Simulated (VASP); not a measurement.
# BaPtPbSe3 (I-4m2) in VASP: notebook

The runs below take BaPtPbSe3 through single point, with PBE.

Everything below comes from runs of VASP 6.6.1. Logs are shortened: lines on timing, memory, paths and dates and some standing lists are left out, and cuts for length are marked.

### 1 The cell of the first run

It takes space group I-4m2 (No. 119, tetragonal). The conventional cell has a = 5.175 Å, b = 5.175 Å, c = 12.827 Å, α = 90.00°, β = 90.00°, γ = 90.00°. Within 4.5 Å of Ba (site symmetry -4m2) lie 6 Se at 3.45 to 4.12 Å and 4 Pb at 3.66 Å and 4 Pt at 4.12 Å. Within 3.4 Å of Pt (site symmetry -4m2) lie 4 Se at 2.60 Å. Within 3.9 Å of Pb (site symmetry -4m2) lie 2 Se at 2.96 Å and 4 Ba at 3.66 Å. Within 3.5 Å of Se (site symmetry 2mm) lie 2 Pt at 2.60 Å and 2 Se at 2.60 Å and 1 Pb at 2.96 Å and 1 Ba at 3.45 Å. Se (site symmetry -4m2) has 4 Se at 2.60 Å within 3.4 Å.

The cell was generated, and may not be a known phase.

### 2 Single point, PBE

Input file INCAR:

```
SYSTEM = BaPtPbSe3
ALGO = Normal ; EDIFF = 1E-6
ENCUT = 500 ; GGA = PE
GGA_COMPAT = .False. ; ISIF = 2
ISMEAR = 0 ; LASPH = .True.
LCHARG = .False. ; LREAL = .False.
LWAVE = .False. ; NBANDS = 35
NELM = 120 ; PREC = Accurate
SIGMA = 0.15
```

Input file KPOINTS:

```
k-points
0
Gamma
  3 3 3
  0 0 0
```

Input file POSCAR:

```
BaPtPbSe3
1.0
   -2.5872646393      2.5872646393      6.4134581333
    2.5872646393     -2.5872646393      6.4134581333
    2.5872646393      2.5872646393     -6.4134581333
Ba Pt Pb Se
1 1 1 3
Direct
    0.0000000000      0.0000000000      0.0000000000
    0.2500000000      0.7500000000      0.5000000000
    0.5000000000      0.5000000000      0.0000000000
    0.2691443985      0.2691443985      0.0000000000
    0.7308556015      0.7308556015      0.0000000000
    0.7500000000      0.2500000000      0.5000000000
```

Potentials or basis: VASP PAW PBE potentials, release 64 (Ba_sv, Pt, Pb_d, Se).

The run is started by

```bash
> cat potpaw_PBE.64/Ba_sv/POTCAR potpaw_PBE.64/Pt/POTCAR potpaw_PBE.64/Pb_d/POTCAR potpaw_PBE.64/Se/POTCAR > POTCAR
> mpirun -np 1 vasp_std > vasp.out
```

OUTCAR:

```text
SYSTEM = BaPtPbSe3
   EDIFF = 1E-6
   ENCUT = 500
   GGA = PE
   ISIF = 2
   ISMEAR = 0
   LASPH = .True.
   LREAL = .False.
   NELM = 120
   PREC = Accurate

 ion  position               nearest neighbor table
   1  0.000  0.000  0.000-   4 3.45   5 3.45   3 3.66   3 3.66   3 3.66   3 3.66   2 4.12   2 4.12
                             2 4.12   2 4.12
   2  0.250  0.750  0.500-   4 2.60   5 2.60   4 2.60   5 2.60   1 4.12   1 4.12   1 4.12   1 4.12

   3  0.500  0.500  0.000-   4 2.96   5 2.96   1 3.66   1 3.66   1 3.66   1 3.66
   4  0.269  0.269  0.000-   2 2.60   6 2.60   2 2.60   6 2.60   3 2.96   1 3.45
   5  0.731  0.731  0.000-   2 2.60   6 2.60   2 2.60   6 2.60   3 2.96   1 3.45
   6  0.750  0.250  0.500-   4 2.60   5 2.60   4 2.60   5 2.60

  LATTYP: Found a body centered tetragonal cell.
 ALAT       =     5.1745292786
 C/A-ratio  =     2.4788566411

  Lattice vectors:

 A1 = (  -2.5872646393,   2.5872646393,   6.4134581333)
 A2 = (   2.5872646393,  -2.5872646393,   6.4134581333)
 A3 = (   2.5872646393,   2.5872646393,  -6.4134581333)

Analysis of symmetry for initial positions (statically):
=====================================================================
 Subroutine PRICEL returns:
 Original cell was already a primitive cell.

 Routine SETGRP: Setting up the symmetry group for a
 body centered tetragonal supercell.

 Subroutine GETGRP returns: Found  8 space group operations
 (whereof  8 operations were pure point group operations)
 out of a pool of 16 trial point group operations.

The static configuration has the point symmetry D_2d.

Analysis of symmetry for dynamics (positions and initial velocities):
=====================================================================
 Subroutine PRICEL returns:
 Original cell was already a primitive cell.

 Routine SETGRP: Setting up the symmetry group for a
 body centered tetragonal supercell.

 Subroutine GETGRP returns: Found  8 space group operations
 (whereof  8 operations were pure point group operations)
 out of a pool of 16 trial point group operations.

The dynamic configuration has the point symmetry D_2d.

 Subroutine INISYM returns: Found  8 space group operations
 (whereof  8 operations are pure point group operations),
 and found     1 'primitive' translations

[... 82 lines left out ...]
   NELM   =    120;   NELMIN=  2; NELMDL= -5     # of ELM steps
   EDIFF  = 0.1E-05   stopping-criterion for ELM
   LREAL  =      F    real-space projection
   EDIFFG = 0.1E-04   stopping-criterion for IOM
   NSW    =      0    number of steps for IOM
   IBRION =     -1    ionic relax: 0-MD 1-quasi-New 2-CG
   NFREE  =      0    steps in history (QN), initial steepest desc. (CG)
   ISIF   =      2    stress and relaxation
   ISYM   =      2    0-nonsym 1-usesym 2-fastsym
   POTIM  = 0.5000    time-step for ionic-motion
   TEBEG  =    0.0;   TEEND  =   0.0 temperature during run
   PSTRESS=    0.0 pullay stress
   NELECT =      52.0000    total number of electrons
   NUPDOWN=      -1.0000    fix difference up-down
   EMIN   =  10.00;   EMAX   =-10.00  energy-range for DOS
   EFERMI =   0.00;   METHOD = LEGACY
   ISMEAR =     0;   SIGMA  =   0.15  broadening in eV -4-tet -1-fermi 0-gaus
   EFERMI_NEDOS =   21; number of points for ismear=-14 and -15
   IALGO  =     38    algorithm
   IMIX   =      4    mixing-type and parameters
     AMIX     =   0.40;   BMIX     =  1.00
     AMIX_MAG =   1.60;   BMIX_MAG =  1.00
  volume/ion in A,a.u.               =      28.62       193.14
  Fermi-wavevector in a.u.,A,eV,Ry     =   1.099338  2.077448 16.443244  1.208544
  Thomas-Fermi vector in A             =   2.235731
   LORBIT       =      0    0 simple, 1 ext, 2 COOP (PROOUT), +10 PAW based schemes
   GGA     = PE    functional components
   LHFCALC =     F    Hartree Fock is set to
   AEXX    =    0.0000 exact exchange contribution
   IVDW    =     0    specifies the selected vdW correction
   LEPSILON=     F    determine dielectric tensor
   LRPA    =     F    only Hartree local field effects (RPA)
 non-spin polarized calculation
 Gauss-broadening in eV      SIGMA  =   0.15
  energy-cutoff  :      500.00
  volume of cell :      171.73
 maximum number of plane-waves:      4392
 NGX is ok and might be reduce to    54

 number of electron      51.9999999 magnetization

 Free energy of the ion-electron system (eV)
  ---------------------------------------------------
  ext. energy  EPLUGINS =         0.00000000
  ---------------------------------------------------
  free energy    TOTEN  =       -23.66351131 eV

  energy without entropy =      -23.60649390  energy(sigma->0) =      -23.63500261

 E-fermi :   4.6843     XC(G=0):  -9.4317

 val. band max:        4.6330222162   @ k =   0.3333   0.0000   0.0000
 cond. band min:       4.8344564411   @ k =   0.3333   0.3333   0.0000
 fundamental gap:      0.2014342249
 Fermi energy:         4.6842609255

 k-point     1 :       0.0000    0.0000    0.0000
  band No.  band energies     occupation
      1     -23.5811      2.00000
      2     -12.1702      2.00000
      3     -11.9885      2.00000
      4     -11.9885      2.00000
      5     -11.9394      2.00000
      6     -11.9092      2.00000
[... 217 lines left out ...]
     34       7.7519      0.00000
     35       8.6369      0.00000

------------------------ aborting loop because EDIFF is reached ----------------------------------------

  FORCE on cell =-STRESS in cart. coord.  units (eV):
  Direction    XX          YY          ZZ          XY          YZ          ZX
  --------------------------------------------------------------------------------------
  -------------------------------------------------------------------------------------
  Total        0.0460829      0.0460829      1.0475312      0.0000000      0.0000000      0.0000000
  in kB        0.4299483      0.4299483      9.7733531      0.0000000      0.0000000      0.0000000
  external PRESSURE =       3.5444165 kB  Pullay stress =       0.0000000 kB

 VOLUME and BASIS-vectors are now :
 -----------------------------------------------------------------------------
  energy-cutoff  :      500.00
  volume of cell :      171.73
      direct lattice vectors                 reciprocal lattice vectors
    -2.587264639  2.587264639  6.413458133     0.000000000  0.193254294  0.077961061
     2.587264639 -2.587264639  6.413458133     0.193254294  0.000000000  0.077961061
     2.587264639  2.587264639 -6.413458133     0.193254294  0.193254294  0.000000000

 POSITION                                       TOTAL-FORCE (eV/Angst)
 -----------------------------------------------------------------------------------
      0.00000      0.00000      0.00000        -0.000000      0.000000     -0.000000
      2.58726      0.00000      3.20673        -0.000000      0.000000     -0.000000
      0.00000      0.00000      6.41346        -0.000000      0.000000     -0.000000
      0.00000      0.00000      3.45229         0.000000     -0.000000     -0.007539
      0.00000      0.00000      9.37462         0.000000     -0.000000      0.007539
      0.00000      2.58726      3.20673        -0.000000      0.000000     -0.000000
 -----------------------------------------------------------------------------------
    total drift:                               -0.000000      0.000000      0.000000

  FREE ENERGIE OF THE ION-ELECTRON SYSTEM (eV)
  ---------------------------------------------------
  free  energy   TOTEN  =       -23.6635113068 eV

  energy  without entropy=      -23.6064939049  energy(sigma->0) =      -23.63500261
```

stdout:

```text
POSCAR found type information on POSCAR BaPtPbSe
 POSCAR found :  4 types and       6 ions
 scaLAPACK will be used
 LDA part: xc-table for (Slater+PW92), standard interpolation
 POSCAR, INCAR and KPOINTS ok, starting setup
 FFT: planning ... GRIDC
 FFT: planning ... GRID_SOFT
 FFT: planning ... GRID
 WAVECAR not read
 entering main loop
```

Wall time 2.9 min (1 thread of Intel Xeon 8259CL, shared host); peak memory 0.35 GiB.

What came out:

```
Free energy            : -23.6635 eV
Pressure               : 0.4 GPa
Largest force          : 0.008 eV/Å
Band gap on the k mesh : zero (bands 26 and 27 overlap by 0.21 eV)
```

Forces in eV/Å, atoms in the order of the input:
```
Ba   0.000  0.000  0.000
Pt   0.000  0.000  0.000
Pb   0.000  0.000  0.000
Se   0.000  0.000 -0.008
Se   0.000  0.000  0.008
Se   0.000  0.000  0.000
```

Caveat: the k points lie up to 0.44 Å⁻¹ apart; spin-orbit coupling is left out, which moves the levels of the heavy elements.

### 3 Single point, PBE

This run uses another cell than the first one, of 32.67 Å³/atom.

Input file INCAR:

```
  PREC = Accurate
  ENCUT = 500
  EDIFF = 1E-6
  ISMEAR = 0
  SIGMA = 0.15
  LREAL = False
  LASPH = True
  NELM = 120
  ALGO = Normal
  ISIF = 2
  LWAVE = False
  LCHARG = False
  GGA = PE
  NBANDS = 35
  GGA_COMPAT = False
```

Input file KPOINTS:

```
Automatic mesh
0
Gamma
  3 3 3
```

Input file POSCAR:

```
BaPtPbSe3
1.0
   -3.1338256376      3.1338256376      4.9891802011
    3.1338256376     -3.1338256376      4.9891802011
    3.1338256376      3.1338256376     -4.9891802011
Ba Pt Pb Se
1 1 1 3
Direct
    0.0000000000      0.0000000000      0.0000000000
    0.7500000000      0.2500000000      0.5000000000
    0.5000000000      0.5000000000      0.0000000000
    0.9879797697      0.4879797697      0.5000000000
    0.5120202303      0.0120202303      0.5000000000
    0.2500000000      0.7500000000      0.5000000000
```

Potentials or basis: VASP PAW PBE potentials, release 64 (Ba_sv, Pt, Pb_d, Se).

The run is started by

```bash
> cat potpaw_PBE.64/Ba_sv/POTCAR potpaw_PBE.64/Pt/POTCAR potpaw_PBE.64/Pb_d/POTCAR potpaw_PBE.64/Se/POTCAR > POTCAR
> mpirun -np 1 vasp_std > vasp.out
```

Wall time 2.5 min (1 thread of Intel Xeon 8259CL, shared host); peak memory 0.34 GiB.

The run converged. Its results:

```yaml
Free_energy: -24.5384 eV
Pressure: 0.3 GPa
Band_gap_on_the_k_mesh: 0.18 eV
```

Levels at points of the mesh, in eV from the valence-band top:
| k point | band 24 | band 25 | band 26 | band 27 | band 28 | band 29 |
| --- | --- | --- | --- | --- | --- | --- |
| (0.00, 0.00, 0.00) | -0.95 | -0.63 | -0.63 | 1.07 | 2.13 | 2.35 |

Caveat: spin-orbit coupling is left out, which moves the levels of the heavy elements. A k mesh can miss the band edges.

The gap in the log of VASP goes by the Fermi energy; the results here count the filled bands.